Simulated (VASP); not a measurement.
# WSeS in VASP: single point with LDA

Aim: the single point of WSeS with LDA.

Program: VASP 6.6.1. These are calculated values, not measurements. Logs are shortened: lines on timing, memory, paths and dates and some standing lists are left out, and cuts for length are marked.

**1. The cell of the first run**

The cell holds a slab with vacuum, 3 atoms: a = 3.156 Å, b = 3.156 Å, c = 24.340 Å, α = 90.00°, β = 90.00°, γ = 120.00°.

**2. Single point, LDA**

Contents of INCAR:

```
PREC = Accurate ; ENCUT = 400
EDIFF = 1E-6 ; ISMEAR = 0
SIGMA = 0.04 ; LREAL = False
LASPH = True ; NELM = 120
ALGO = Normal ; ISIF = 2
LWAVE = False ; LCHARG = True
LDIPOL = True ; IDIPOL = 3
DIPOL = 0.5 0.5 0.626 ; GGA = CA
LELF = True ; LVHAR = True
LVACPOTAV = True ; NBANDS = 20
GGA_COMPAT = False ; NELMDL = -8
```

Contents of KPOINTS:

```
regular mesh
0
Gamma
  12 12 1
```

Contents of POSCAR:

```
WSeS
1.0
    3.1555169384      0.0000000000      0.0000000000
   -1.5777584692      2.7327578307      0.0000000000
    0.0000000000      0.0000000000     24.3400000000
S W Se
1 1 1
Direct
    0.0000000000      0.0000000000      0.5599823085
    0.3333333333      0.6666666667      0.6231958965
    0.0000000000      0.0000000000      0.6934788403
```

Potentials or basis: VASP PAW LDA potentials, release 64 (S, W_sv, Se).

On the command line:

```sh
cat potpaw_LDA.64/S/POTCAR potpaw_LDA.64/W_sv/POTCAR potpaw_LDA.64/Se/POTCAR > POTCAR
mpirun -np 1 vasp_std > vasp.out
```

OUTCAR:

```text
PREC = Accurate
   ENCUT = 400
   EDIFF = 1E-6
   ISMEAR = 0
   LREAL = False
   LASPH = True
   NELM = 120
   ISIF = 2
   GGA = CA
   NELMDL = -8

 ion  position               nearest neighbor table
   1  0.000  0.000  0.560-   2 2.38   2 2.38   2 2.38
   2  0.333  0.667  0.623-   1 2.38   1 2.38   1 2.38   3 2.50   3 2.50   3 2.50
   3  0.000  0.000  0.693-   2 2.50   2 2.50   2 2.50

  LATTYP: Found a hexagonal cell.
 ALAT       =     3.1555169384
 C/A-ratio  =     7.7134746779

  Lattice vectors:

 A1 = (   3.1555169384,   0.0000000000,   0.0000000000)
 A2 = (  -1.5777584692,   2.7327578307,   0.0000000000)
 A3 = (   0.0000000000,   0.0000000000,  24.3400000000)

Analysis of symmetry for initial positions (statically):
=====================================================================
 Subroutine PRICEL returns:
 Original cell was already a primitive cell.

 Routine SETGRP: Setting up the symmetry group for a
 hexagonal supercell.

 Subroutine GETGRP returns: Found  6 space group operations
 (whereof  6 operations were pure point group operations)
 out of a pool of 24 trial point group operations.

The static configuration has the point symmetry C_3v.

Analysis of symmetry for dynamics (positions and initial velocities):
=====================================================================
 Subroutine PRICEL returns:
 Original cell was already a primitive cell.

 Routine SETGRP: Setting up the symmetry group for a
 hexagonal supercell.

 Subroutine GETGRP returns: Found  6 space group operations
 (whereof  6 operations were pure point group operations)
 out of a pool of 24 trial point group operations.

The dynamic configuration has the point symmetry C_3v.

 Subroutine INISYM returns: Found  6 space group operations
 (whereof  6 operations are pure point group operations),
 and found     1 'primitive' translations

----------------------------------------------------------------------------------------

                                     Primitive cell

  volume of cell :     209.8902

  direct lattice vectors                    reciprocal lattice vectors
     3.155516938  0.000000000  0.000000000     0.316905287  0.182965353  0.000000000
    -1.577758469  2.732757831  0.000000000     0.000000000  0.365930705  0.000000000
     0.000000000  0.000000000 24.340000000     0.000000000  0.000000000  0.041084634

  length of vectors
     3.155516938  3.155516938 24.340000000     0.365930705  0.365930705  0.041084634

  position of ions in fractional coordinates (direct lattice)
     0.000000000  0.000000000  0.559982308
     0.333333333  0.666666667  0.623195897
     0.000000000  0.000000000  0.693478840

  ion indices of the primitive-cell ions
   primitive index   ion index
                 1           1
                 2           2
                 3           3

----------------------------------------------------------------------------------------

 KPOINTS: regular mesh

Automatic generation of k-mesh.
 Grid dimensions read from file:
 generate k-points for:   12   12    1

 Generating k-lattice:

  Cartesian coordinates                     Fractional coordinates (reciprocal lattice)
     0.026408774  0.015247113  0.000000000     0.083333333  0.000000000  0.000000000
     0.000000000  0.030494225  0.000000000     0.000000000  0.083333333  0.000000000
     0.000000000  0.000000000  0.041084634     0.000000000  0.000000000  1.000000000

  Length of vectors
     0.030494225  0.030494225  0.041084634

  Shift w.r.t. Gamma in fractional coordinates (k-lattice)
     0.000000000  0.000000000  0.000000000

 Subroutine IBZKPT returns following result:
 ===========================================

 Found     19 irreducible k-points:

 Following reciprocal coordinates:
            Coordinates               Weight
  0.000000  0.000000  0.000000      1.000000
  0.083333  0.000000  0.000000      6.000000
  0.166667  0.000000  0.000000      6.000000
  0.250000  0.000000  0.000000      6.000000
  0.333333  0.000000  0.000000      6.000000
  0.416667  0.000000  0.000000      6.000000
[... 11 lines left out ...]
  0.333333  0.250000  0.000000     12.000000
  0.333333  0.333333  0.000000      2.000000
   k-points           NKPTS =     19   k-points in BZ     NKDIM =     19   number of bands    NBANDS=     20
   number of dos      NEDOS =    301   number of ions     NIONS =      3
   total plane-waves  NPLWV =  92160
   dimension x,y,z NGX =    24 NGY =   24 NGZ =  160
   dimension x,y,z NGXF=    48 NGYF=   48 NGZF=  320
   ions per type =               1   1   1
   NGX,Y,Z   is equivalent  to a cutoff of  12.64, 12.64, 10.93 a.u.
   NGXF,Y,Z  is equivalent  to a cutoff of  25.29, 25.29, 21.86 a.u.
 SYSTEM =  unknown system
   PREC   = accura    normal or accurate (medium, high low for compatibility)
   ISTART =      0    job   : 0-new  1-cont  2-samecut
   ICHARG =      2    charge: 1-file 2-atom 10-const
   ISPIN  =      1    spin polarized calculation?
   LNONCOLLINEAR =      F non collinear calculations
   LSORBIT =      F    spin-orbit coupling
   LASPH  =      T    aspherical Exc in radial PAW
   ENCUT  =  400.0 eV  29.40 Ry    5.42 a.u.   5.15  5.15 39.69*2*pi/ulx,y,z
   NELM   =    120;   NELMIN=  2; NELMDL= -8     # of ELM steps
   EDIFF  = 0.1E-05   stopping-criterion for ELM
   LREAL  =      F    real-space projection
   EDIFFG = 0.1E-04   stopping-criterion for IOM
   NSW    =      0    number of steps for IOM
   IBRION =     -1    ionic relax: 0-MD 1-quasi-New 2-CG
   NFREE  =      0    steps in history (QN), initial steepest desc. (CG)
   ISIF   =      2    stress and relaxation
   ISYM   =      2    0-nonsym 1-usesym 2-fastsym
   POTIM  = 0.5000    time-step for ionic-motion
   TEBEG  =    0.0;   TEEND  =   0.0 temperature during run
   PSTRESS=    0.0 pullay stress
   NELECT =      26.0000    total number of electrons
   NUPDOWN=      -1.0000    fix difference up-down
   EMIN   =  10.00;   EMAX   =-10.00  energy-range for DOS
   EFERMI =   0.00;   METHOD = LEGACY
   ISMEAR =     0;   SIGMA  =   0.04  broadening in eV -4-tet -1-fermi 0-gaus
   EFERMI_NEDOS =   21; number of points for ismear=-14 and -15
   IALGO  =     38    algorithm
   IMIX   =      4    mixing-type and parameters
     AMIX     =   0.40;   BMIX     =  1.00
     AMIX_MAG =   1.60;   BMIX_MAG =  1.00
  volume/ion in A,a.u.               =      69.96       472.14
  Fermi-wavevector in a.u.,A,eV,Ry     =   0.816085  1.542176  9.061400  0.665994
  Thomas-Fermi vector in A             =   1.926289
   LORBIT       =      0    0 simple, 1 ext, 2 COOP (PROOUT), +10 PAW based schemes
   GGA     = CA    functional components
   LHFCALC =     F    Hartree Fock is set to
   AEXX    =    0.0000 exact exchange contribution
   IVDW    =     0    specifies the selected vdW correction
   LEPSILON=     F    determine dielectric tensor
   LRPA    =     F    only Hartree local field effects (RPA)
 non-spin polarized calculation
 Gauss-broadening in eV      SIGMA  =   0.04
  energy-cutoff  :      400.00
  volume of cell :      209.89
 maximum number of plane-waves:      3839
 NGX is ok and might be reduce to    24
   NGX = 11   NGY = 11   NGZ = 79

 dipolmoment           0.000000      0.000000      0.000013 electrons x Angstroem

 number of electron      25.9999998 magnetization

 dipolmoment           0.000000      0.000000     -0.032594 electrons x Angstroem

 Free energy of the ion-electron system (eV)
  ---------------------------------------------------
  ext. energy  EPLUGINS =         0.00000000
  ---------------------------------------------------
  free energy    TOTEN  =       -25.09915671 eV

  energy without entropy =      -25.09915671  energy(sigma->0) =      -25.09915671

 E-fermi :  -2.0981     XC(G=0):  -3.3923

 val. band max:       -2.4205740947   @ k =   0.3333   0.3333   0.0000
 cond. band min:      -0.6406696448   @ k =   0.1667   0.1667   0.0000
 fundamental gap:      1.7799044500
 Fermi energy:        -2.0980743660

 k-point     1 :       0.0000    0.0000    0.0000
  band No.  band energies     occupation
      1     -75.8148      2.00000
      2     -40.3986      2.00000
      3     -40.1587      2.00000
      4     -40.1587      2.00000
      5     -17.4911      2.00000
      6     -15.8643      2.00000
[... 12 lines left out ...]
     19       3.0309      0.00000
     20       3.1908      0.00000

 k-point     2 :       0.0833    0.0000    0.0000
  band No.  band energies     occupation
      1     -75.8134      2.00000
      2     -40.3938      2.00000
      3     -40.1844      2.00000
      4     -40.1646      2.00000
      5     -17.3698      2.00000
      6     -15.8087      2.00000
[... 12 lines left out ...]
     19       3.2600      0.00000
     20       3.3563      0.00000

 k-point     3 :       0.1667    0.0000    0.0000
  band No.  band energies     occupation
      1     -75.8098      2.00000
      2     -40.3806      2.00000
      3     -40.2541      2.00000
      4     -40.1808      2.00000
      5     -17.0221      2.00000
      6     -15.6504      2.00000
[... 12 lines left out ...]
     19       3.6887      0.00000
     20       3.7987      0.00000

 k-point     4 :       0.2500    0.0000    0.0000
  band No.  band energies     occupation
      1     -75.8049      2.00000
      2     -40.3627      2.00000
      3     -40.3479      2.00000
      4     -40.2028      2.00000
      5     -16.4982      2.00000
      6     -15.4155      2.00000
[... 314 lines left out ...]
 k-point    18 :       0.3333    0.2500    0.0000
  band No.  band energies     occupation
      1     -75.7931      2.00000
      2     -40.4672      2.00000
      3     -40.3553      2.00000
      4     -40.3198      2.00000
      5     -14.9171      2.00000
      6     -14.6645      2.00000
[... 12 lines left out ...]
     19       5.2746      0.00000
     20       6.4714      0.00000

 k-point    19 :       0.3333    0.3333    0.0000
  band No.  band energies     occupation
      1     -75.7925      2.00000
      2     -40.4373      2.00000
      3     -40.4008      2.00000
      4     -40.3174      2.00000
      5     -14.8211      2.00000
      6     -14.5957      2.00000
[... 12 lines left out ...]
     19       4.6619      0.00000
     20       6.7116      0.00000

------------------------ aborting loop because EDIFF is reached ----------------------------------------

  FORCE on cell =-STRESS in cart. coord.  units (eV):
  Direction    XX          YY          ZZ          XY          YZ          ZX
  --------------------------------------------------------------------------------------
  -------------------------------------------------------------------------------------
  Total        1.1075424      1.1075424      0.2121391     -0.0000000      0.0000000      0.0000000
  in kB        8.4543204      8.4543204      1.6193436     -0.0000000      0.0000000      0.0000000
  external PRESSURE =       6.1759948 kB  Pullay stress =       0.0000000 kB

 VOLUME and BASIS-vectors are now :
 -----------------------------------------------------------------------------
  energy-cutoff  :      400.00
  volume of cell :      209.89
      direct lattice vectors                 reciprocal lattice vectors
     3.155516938  0.000000000  0.000000000     0.316905287  0.182965353  0.000000000
    -1.577758469  2.732757831  0.000000000     0.000000000  0.365930705  0.000000000
     0.000000000  0.000000000 24.340000000     0.000000000  0.000000000  0.041084634

 POSITION                                       TOTAL-FORCE (eV/Angst)
 -----------------------------------------------------------------------------------
      0.00000      0.00000     13.62997        -0.000000      0.000000     -0.045553
     -0.00000      1.82184     15.16859         0.000000     -0.000000     -0.052962
      0.00000      0.00000     16.87927        -0.000000      0.000000      0.098516
 -----------------------------------------------------------------------------------
    total drift:                                0.000000      0.000000     -0.000269

  FREE ENERGIE OF THE ION-ELECTRON SYSTEM (eV)
  ---------------------------------------------------
  free  energy   TOTEN  =       -25.0991567079 eV

  energy  without entropy=      -25.0991567079  energy(sigma->0) =      -25.09915671

 vacuum level on the upper side and lower side of the slab         2.879         3.563
```

Wall time 77 s (1 thread of AMD EPYC 7R13 (Zen 3), shared host); peak memory 0.23 GiB.

Results:

```yaml
Free_energy: -25.0992 eV
Largest_force: 0.099 eV/Å
Band_gap_on_the_k_mesh: 1.78 eV (least direct gap 2.03 eV)
```

Forces in eV/Å, atoms in the order of the input:
```
S    0.000  0.000 -0.046
W    0.000  0.000 -0.053
Se   0.000  0.000  0.099
```

Caveat: spin-orbit coupling is left out, which moves the levels of the heavy elements.
